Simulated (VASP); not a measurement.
# ZnCu (P4/mmm) in VASP: further runs

The runs below take ZnCu through single point, with PBE.

All numbers are computed with VASP 6.6.1; they aren't measurements. Logs are shortened: lines on timing, memory, paths and dates and some standing lists are left out, and cuts for length are marked.

**1. The cell of the first run**

Symmetry: P4/mmm, No. 123, tetragonal system. Conventional cell: a = 2.871 Å, b = 2.871 Å, c = 2.798 Å, α = 90.00°, β = 90.00°, γ = 90.00°. Zn (site symmetry 4/mmm) has 8 Cu at 2.47 Å and 6 Zn at 2.80 to 2.87 Å within 3.3 Å. Within 3.3 Å of Cu (site symmetry 4/mmm) lie 8 Zn at 2.47 Å and 6 Cu at 2.80 to 2.87 Å.

**2. Single point, PBE (strain -0.025 along x and y, -0.050 along z)**

Contents of INCAR:

```
SYSTEM = ZnCu
ALGO = Fast
EDIFF = 1E-7
ENCUT = 520
GGA = PE
ISIF = 2
ISMEAR = 0
LASPH = .TRUE.
LCHARG = .FALSE.
LREAL = .FALSE.
LWAVE = .FALSE.
NBANDS = 18
NELM = 80
PREC = Accurate
SIGMA = 0.15
```

Contents of KPOINTS:

```
k-points
0
G
  16 16 16
  0 0 0
```

Contents of POSCAR:

```
ZnCu
1.0
    2.8713750000      0.0000000000      0.0000000000
    0.0000000000      2.8713750000      0.0000000000
    0.0000000000      0.0000000000      2.7977500000
Zn Cu
1 1
Direct
    0.5000000000      0.5000000000      0.5000000000
    0.0000000000      0.0000000000      0.0000000000
```

Potentials or basis: VASP PAW PBE potentials, release 64 (Zn, Cu).

Command:

```bash
cat potpaw_PBE.64/Zn/POTCAR potpaw_PBE.64/Cu/POTCAR > POTCAR
mpirun -np 1 vasp_std > vasp.out
```

OUTCAR:

```text
SYSTEM = ZnCu
   EDIFF = 1E-7
   ENCUT = 520
   GGA = PE
   ISIF = 2
   ISMEAR = 0
   LASPH = .TRUE.
   LREAL = .FALSE.
   NELM = 80
   PREC = Accurate

 ion  position               nearest neighbor table
   1  0.500  0.500  0.500-   2 2.47   2 2.47   2 2.47   2 2.47   2 2.47   2 2.47   2 2.47   2 2.47

   2  0.000  0.000  0.000-   1 2.47   1 2.47   1 2.47   1 2.47   1 2.47   1 2.47   1 2.47   1 2.47

  LATTYP: Found a simple tetragonal cell.
 ALAT       =     2.8713750000
 C/A-ratio  =     0.9743589744

  Lattice vectors:

 A1 = (   2.8713750000,   0.0000000000,   0.0000000000)
 A2 = (   0.0000000000,   2.8713750000,   0.0000000000)
 A3 = (   0.0000000000,   0.0000000000,   2.7977500000)

Analysis of symmetry for initial positions (statically):
=====================================================================
 Subroutine PRICEL returns:
 Original cell was already a primitive cell.

 Routine SETGRP: Setting up the symmetry group for a
 simple tetragonal supercell.

 Subroutine GETGRP returns: Found 16 space group operations
 (whereof 16 operations were pure point group operations)
 out of a pool of 16 trial point group operations.

The static configuration has the point symmetry D_4h.

Analysis of symmetry for dynamics (positions and initial velocities):
=====================================================================
 Subroutine PRICEL returns:
 Original cell was already a primitive cell.

 Routine SETGRP: Setting up the symmetry group for a
 simple tetragonal supercell.

 Subroutine GETGRP returns: Found 16 space group operations
 (whereof 16 operations were pure point group operations)
 out of a pool of 16 trial point group operations.

The dynamic configuration has the point symmetry D_4h.

 Subroutine INISYM returns: Found 16 space group operations
 (whereof 16 operations are pure point group operations),
 and found     1 'primitive' translations

----------------------------------------------------------------------------------------

                                     Primitive cell

  volume of cell :      23.0669

  direct lattice vectors                    reciprocal lattice vectors
     2.871375000  0.000000000  0.000000000     0.348265204  0.000000000  0.000000000
     0.000000000  2.871375000  0.000000000     0.000000000  0.348265204  0.000000000
     0.000000000  0.000000000  2.797750000     0.000000000  0.000000000  0.357430078

  length of vectors
     2.871375000  2.871375000  2.797750000     0.348265204  0.348265204  0.357430078

  position of ions in fractional coordinates (direct lattice)
     0.500000000  0.500000000  0.500000000
     0.000000000  0.000000000  0.000000000

  ion indices of the primitive-cell ions
   primitive index   ion index
                 1           1
                 2           2

----------------------------------------------------------------------------------------

 KPOINTS: k-points

Automatic generation of k-mesh.
 Grid dimensions read from file:
 generate k-points for:   16   16   16

 Generating k-lattice:

  Cartesian coordinates                     Fractional coordinates (reciprocal lattice)
     0.021766575  0.000000000  0.000000000     0.062500000  0.000000000  0.000000000
     0.000000000  0.021766575  0.000000000     0.000000000  0.062500000  0.000000000
     0.000000000  0.000000000  0.022339380     0.000000000  0.000000000  0.062500000

  Length of vectors
     0.021766575  0.021766575  0.022339380

  Shift w.r.t. Gamma in fractional coordinates (k-lattice)
     0.000000000  0.000000000  0.000000000

 Subroutine IBZKPT returns following result:
 ===========================================

 Found    405 irreducible k-points:

 Following reciprocal coordinates:
            Coordinates               Weight
  0.000000  0.000000  0.000000      1.000000
  0.062500  0.000000  0.000000      4.000000
  0.125000  0.000000  0.000000      4.000000
  0.187500  0.000000  0.000000      4.000000
  0.250000  0.000000  0.000000      4.000000
  0.312500  0.000000  0.000000      4.000000
[... 16 lines left out ...]
  0.437500  0.125000  0.000000      8.000000
  0.500000  0.125000  0.000000      4.000000
 [... further k-points ...]
   k-points           NKPTS =    405   k-points in BZ     NKDIM =    405   number of bands    NBANDS=     18
   number of dos      NEDOS =    301   number of ions     NIONS =      2
   total plane-waves  NPLWV =  13824
   dimension x,y,z NGX =    24 NGY =   24 NGZ =   24
   dimension x,y,z NGXF=    48 NGYF=   48 NGZF=   48
   ions per type =               1   1
   NGX,Y,Z   is equivalent  to a cutoff of  13.90, 13.90, 14.26 a.u.
   NGXF,Y,Z  is equivalent  to a cutoff of  27.79, 27.79, 28.52 a.u.
 SYSTEM =  ZnCu
   PREC   = accura    normal or accurate (medium, high low for compatibility)
   ISTART =      0    job   : 0-new  1-cont  2-samecut
   ICHARG =      2    charge: 1-file 2-atom 10-const
   ISPIN  =      1    spin polarized calculation?
   LNONCOLLINEAR =      F non collinear calculations
   LSORBIT =      F    spin-orbit coupling
   LASPH  =      T    aspherical Exc in radial PAW
   ENCUT  =  520.0 eV  38.22 Ry    6.18 a.u.   5.34  5.34  5.20*2*pi/ulx,y,z
   NELM   =     80;   NELMIN=  2; NELMDL= -5     # of ELM steps
   EDIFF  = 0.1E-06   stopping-criterion for ELM
   LREAL  =      F    real-space projection
   EDIFFG = 0.1E-05   stopping-criterion for IOM
   NSW    =      0    number of steps for IOM
   IBRION =     -1    ionic relax: 0-MD 1-quasi-New 2-CG
   NFREE  =      0    steps in history (QN), initial steepest desc. (CG)
   ISIF   =      2    stress and relaxation
   ISYM   =      2    0-nonsym 1-usesym 2-fastsym
   POTIM  = 0.5000    time-step for ionic-motion
   TEBEG  =    0.0;   TEEND  =   0.0 temperature during run
   PSTRESS=    0.0 pullay stress
   NELECT =      23.0000    total number of electrons
   NUPDOWN=      -1.0000    fix difference up-down
   EMIN   =  10.00;   EMAX   =-10.00  energy-range for DOS
   EFERMI =   0.00;   METHOD = LEGACY
   ISMEAR =     0;   SIGMA  =   0.15  broadening in eV -4-tet -1-fermi 0-gaus
   EFERMI_NEDOS =   21; number of points for ismear=-14 and -15
   IALGO  =     68    algorithm
   IMIX   =      4    mixing-type and parameters
     AMIX     =   0.40;   BMIX     =  1.00
     AMIX_MAG =   1.60;   BMIX_MAG =  1.00
  volume/ion in A,a.u.               =      11.53        77.83
  Fermi-wavevector in a.u.,A,eV,Ry     =   1.635515  3.090675 36.394351  2.674909
  Thomas-Fermi vector in A             =   2.726975
   LORBIT       =      0    0 simple, 1 ext, 2 COOP (PROOUT), +10 PAW based schemes
   GGA     = PE    functional components
   LHFCALC =     F    Hartree Fock is set to
   AEXX    =    0.0000 exact exchange contribution
   IVDW    =     0    specifies the selected vdW correction
   LEPSILON=     F    determine dielectric tensor
   LRPA    =     F    only Hartree local field effects (RPA)
 non-spin polarized calculation
 RMM-DIIS sequential band-by-band and
 Gauss-broadening in eV      SIGMA  =   0.15
  energy-cutoff  :      520.00
  volume of cell :       23.07
 maximum number of plane-waves:       639
 NGX is ok and might be reduce to    24

 number of electron      22.9999986 magnetization

 Free energy of the ion-electron system (eV)
  ---------------------------------------------------
  ext. energy  EPLUGINS =         0.00000000
  ---------------------------------------------------
  free energy    TOTEN  =        -4.84809666 eV

  energy without entropy =       -4.84259482  energy(sigma->0) =       -4.84534574

 E-fermi :   6.6240     XC(G=0): -12.9835

 val. band max:        6.6181691417   @ k =   0.3125   0.2500   0.4375
 cond. band min:       6.6350305369   @ k =   0.0625   0.0000   0.3125
 fundamental gap:      0.0168613952
 Fermi energy:         6.6239793558

 k-point     1 :       0.0000    0.0000    0.0000
  band No.  band energies     occupation
      1      -4.5913      2.00000
      2      -1.6738      2.00000
      3      -1.6618      2.00000
      4      -0.8122      2.00000
      5      -0.7675      2.00000
      6      -0.7675      2.00000
[... 10 lines left out ...]
     17      20.7068      0.00000
     18      30.7656      0.00000

 k-point     2 :       0.0625    0.0000    0.0000
  band No.  band energies     occupation
      1      -4.5165      2.00000
      2      -1.6621      2.00000
      3      -1.6449      2.00000
      4      -0.8188      2.00000
      5      -0.7739      2.00000
      6      -0.7635      2.00000
[... 10 lines left out ...]
     17      20.9536      0.00000
     18      29.9521      0.00000

 k-point     3 :       0.1250    0.0000    0.0000
  band No.  band energies     occupation
      1      -4.2939      2.00000
      2      -1.6301      2.00000
      3      -1.5941      2.00000
      4      -0.8375      2.00000
      5      -0.7921      2.00000
      6      -0.7521      2.00000
[... 10 lines left out ...]
     17      22.1019      0.00000
     18      28.5021      0.00000

 k-point     4 :       0.1875    0.0000    0.0000
  band No.  band energies     occupation
      1      -3.9301      2.00000
      2      -1.5824      2.00000
      3      -1.5124      2.00000
      4      -0.8655      2.00000
      5      -0.8192      2.00000
      6      -0.7349      2.00000
[... 10 lines left out ...]
     17      24.1790      0.00000
     18      26.9786      0.00000

 k-point     5 :       0.2500    0.0000    0.0000
  band No.  band energies     occupation
      1      -3.4396      2.00000
      2      -1.5250      2.00000
      3      -1.4025      2.00000
      4      -0.8984      2.00000
      5      -0.8511      2.00000
      6      -0.7144      2.00000
[... 10 lines left out ...]
     17      25.2944      0.00000
     18      25.6303      0.00000

 k-point     6 :       0.3125    0.0000    0.0000
  band No.  band energies     occupation
      1      -2.8575      2.00000
      2      -1.4660      2.00000
      3      -1.2539      2.00000
      4      -0.9311      2.00000
      5      -0.8829      2.00000
      6      -0.6937      2.00000
[... 10 lines left out ...]
     17      23.6255      0.00000
     18      24.3607      0.00000

 k-point     7 :       0.3750    0.0000    0.0000
  band No.  band energies     occupation
      1      -2.2786      2.00000
      2      -1.4144      2.00000
      3      -1.0102      2.00000
      4      -0.9588      2.00000
      5      -0.9098      2.00000
      6      -0.6760      2.00000
[... 10 lines left out ...]
     17      22.0406      0.00000
     18      23.1878      0.00000

 k-point     8 :       0.4375    0.0000    0.0000
  band No.  band energies     occupation
      1      -1.8926      2.00000
      2      -1.3788      2.00000
      3      -0.9772      2.00000
      4      -0.9276      2.00000
      5      -0.6640      2.00000
      6      -0.5655      2.00000
[... 10 lines left out ...]
     17      21.4965      0.00000
     18      21.9481      0.00000
[... 229 lines left out ...]
     17      23.3272      0.00000
     18      24.5288      0.00000

 k-point    20 :       0.2500    0.1250    0.0000
  band No.  band energies     occupation
      1      -3.1755      2.00000
      2      -1.4892      2.00000
      3      -1.3487      2.00000
      4      -0.9106      2.00000
      5      -0.8686      2.00000
      6      -0.7443      2.00000
[... 10 lines left out ...]
     17      22.3676      0.00000
     18      26.6487      0.00000

 k-point    21 :       0.3125    0.1250    0.0000
  band No.  band energies     occupation
      1      -2.6281      2.00000
      2      -1.4349      2.00000
      3      -1.2464      2.00000
      4      -0.9015      2.00000
      5      -0.8748      2.00000
      6      -0.7378      2.00000
[... 10 lines left out ...]
     17      22.8721      0.00000
     18      24.8178      0.00000

 k-point    22 :       0.3750    0.1250    0.0000
  band No.  band energies     occupation
      1      -2.1102      2.00000
      2      -1.3833      2.00000
      3      -1.2045      2.00000
      4      -0.9296      2.00000
      5      -0.7323      2.00000
      6      -0.6512      2.00000
[... 10 lines left out ...]
     17      23.2360      0.00000
     18      23.4755      0.00000

 k-point    23 :       0.4375    0.1250    0.0000
  band No.  band energies     occupation
      1      -1.7772      2.00000
      2      -1.3351      2.00000
      3      -1.2267      2.00000
      4      -0.9484      2.00000
      5      -0.7286      2.00000
      6      -0.1475      2.00000
[... 10 lines left out ...]
     17      21.7662      0.00000
     18      23.5091      0.00000

 k-point    24 :       0.5000    0.1250    0.0000
  band No.  band energies     occupation
      1      -1.6743      2.00000
      2      -1.2991      2.00000
      3      -1.2594      2.00000
      4      -0.9549      2.00000
      5      -0.7273      2.00000
      6       0.3163      2.00000
[... 10 lines left out ...]
     17      22.0381      0.00000
     18      22.9870      0.00000

 [... further k-points ...]

------------------------ aborting loop because EDIFF is reached ----------------------------------------

  FORCE on cell =-STRESS in cart. coord.  units (eV):
  Direction    XX          YY          ZZ          XY          YZ          ZX
  --------------------------------------------------------------------------------------
  -------------------------------------------------------------------------------------
  Total        2.8365620      2.8365620      2.8621053      0.0000000      0.0000000      0.0000000
  in kB      197.0217329    197.0217329    198.7959136      0.0000000      0.0000000      0.0000000
  external PRESSURE =     197.6131265 kB  Pullay stress =       0.0000000 kB

 VOLUME and BASIS-vectors are now :
 -----------------------------------------------------------------------------
  energy-cutoff  :      520.00
  volume of cell :       23.07
      direct lattice vectors                 reciprocal lattice vectors
     2.871375000  0.000000000  0.000000000     0.348265204  0.000000000  0.000000000
     0.000000000  2.871375000  0.000000000     0.000000000  0.348265204  0.000000000
     0.000000000  0.000000000  2.797750000     0.000000000  0.000000000  0.357430078

 POSITION                                       TOTAL-FORCE (eV/Angst)
 -----------------------------------------------------------------------------------
      1.43569      1.43569      1.39888         0.000000      0.000000      0.000000
      0.00000      0.00000      0.00000         0.000000      0.000000      0.000000
 -----------------------------------------------------------------------------------
    total drift:                                0.000000      0.000000     -0.000000

  FREE ENERGIE OF THE ION-ELECTRON SYSTEM (eV)
  ---------------------------------------------------
  free  energy   TOTEN  =        -4.8480966578 eV

  energy  without entropy=       -4.8425948196  energy(sigma->0) =       -4.84534574
```

Run time: 7.3 min. Hardware: 1 thread of AMD EPYC, shared host; peak memory 0.25 GiB.

Results:

| Quantity | Value |
| --- | --- |
| Free energy | -4.8481 eV |
| Pressure | 19.8 GPa |
| Band gap on the k mesh | zero (an odd number of electrons rules out a gap without spin polarisation) |

Caveat: the cell differs from its parent crystal (strain -0.025 along x and y, -0.050 along z); the cell stands under pressure.

**3. Single point, PBE (strain -0.050 along x and y, +0.025 along z)**

Contents of INCAR:

```
PREC = Accurate
ENCUT = 520
EDIFF = 1E-7
ISMEAR = 0
SIGMA = 0.15
LREAL = F
LASPH = T
NELM = 80
ALGO = Fast
ISIF = 2
LWAVE = F
LCHARG = F
GGA = PE
NBANDS = 18
```

Contents of KPOINTS:

```
regular mesh
0
Gamma
  16 16 16
```

Contents of POSCAR:

```
ZnCu
1.0
    2.7977500000      0.0000000000      0.0000000000
    0.0000000000      2.7977500000      0.0000000000
    0.0000000000      0.0000000000      3.0186250000
Zn Cu
1 1
Direct
    0.5000000000      0.5000000000      0.5000000000
    0.0000000000      0.0000000000      0.0000000000
```

Potentials or basis: VASP PAW PBE potentials, release 64 (Zn, Cu).

Command:

```bash
cat potpaw_PBE.64/Zn/POTCAR potpaw_PBE.64/Cu/POTCAR > POTCAR
mpirun -np 1 vasp_std > vasp.out
```

Wall time 8.1 min (1 thread of AMD EPYC, shared host); peak memory 0.25 GiB.

It converged, with:

| Quantity | Value |
| --- | --- |
| Free energy | -4.9066 eV |
| Pressure | 14.9 GPa |
| Band gap on the k mesh | zero (an odd number of electrons rules out a gap without spin polarisation) |

Stress tensor (GPa, compression positive):
```
15.07  0.00  0.00
 0.00 15.07  0.00
 0.00  0.00 14.62
```

Levels at points of the mesh, in eV from the Fermi level:
```
           k point  band 8  band 9  band 10  band 11  band 12  band 13  band 14  band 15  band 16  band 17
(0.00, 0.00, 0.00)   -3.83   -2.95    -2.95    -2.87     4.68     7.43     7.43    10.37    12.47    14.20
(0.50, 0.00, 0.00)   -4.02   -3.76    -3.48    -3.05    -1.94    11.03    11.48    12.91    13.52    14.00
(0.50, 0.50, 0.00)   -3.14   -3.14    -2.58    -1.81    -1.81     2.58     2.95    13.47    14.83    14.83
(0.00, 0.00, 0.50)   -4.12   -3.46    -3.46    -2.95    -2.48    12.71    12.71    13.43    13.43    14.31
(0.50, 0.00, 0.50)   -3.08   -3.02    -2.72    -2.43    -2.28     1.82     2.13    15.50    16.80    16.89
(0.50, 0.50, 0.50)   -4.67   -2.74    -2.56     4.39     4.39     4.44     4.51     4.51     4.73     5.17
```

Caveat: the cell differs from its parent crystal (strain -0.050 along x and y, +0.025 along z); the cell stands under pressure.

(Part 1 of 2 ends here.)
